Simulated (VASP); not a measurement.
Write the native input for VASP 6.6.1 that does the following.

```
Task                   : single point
Functional             : PBEsol
Potentials or basis    : VASP PAW PBE potentials, release 64 (Ag, O)
Cutoff                 : 600 eV
k mesh                 : 6 × 6 × 6
Occupations            : fermi-dirac, width 0.05 eV
Spin                   : no spin polarisation
Dipole correction      : no
Further INCAR settings : ALGO = Normal; EDIFF = 1e-06; NBANDS = 37
```

The structure of Ag2O lies in POSCAR:

```
Ag2O
1.0
    4.6542354267      0.0000000000      0.0000000000
    0.0000000000      4.6542354267      0.0000000000
    0.0000000000      0.0000000000      4.6542354267
Ag O
4 2
Direct
    0.7500000000      0.2500000000      0.7500000000
    0.7500000000      0.7500000000      0.2500000000
    0.2500000000      0.7500000000      0.7500000000
    0.2500000000      0.2500000000      0.2500000000
    0.5000000000      0.5000000000      0.5000000000
    0.0000000000      0.0000000000      0.0000000000
```

These files were run (other wordings do the same):

INCAR

```
SYSTEM = Ag2O
ALGO = Normal
EDIFF = 1E-6
ENCUT = 600
GGA = PS
GGA_COMPAT = .FALSE.
ISIF = 2
ISMEAR = -1
LASPH = .TRUE.
LCHARG = .FALSE.
LREAL = .FALSE.
LWAVE = .FALSE.
NBANDS = 37
NELM = 120
PREC = Accurate
SIGMA = 0.05
```

KPOINTS

```
k-points
0
G
  6 6 6
  0 0 0
```

Potentials or basis: VASP PAW PBE potentials, release 64 (Ag, O).

Launch:

```console
$ cat potpaw_PBE.64/Ag/POTCAR potpaw_PBE.64/O/POTCAR > POTCAR
$ mpirun -np 1 vasp_std > vasp.out
```

It gave:

* Pressure: 2.9 GPa

Caveat: the PAW data sets were made with another functional, which shifts forces and pressure a little.

Wall time 110 s on 1 thread of AMD EPYC 7R43 64-Core Processor (Zen 3), on a shared host, peak memory 0.24 GiB.
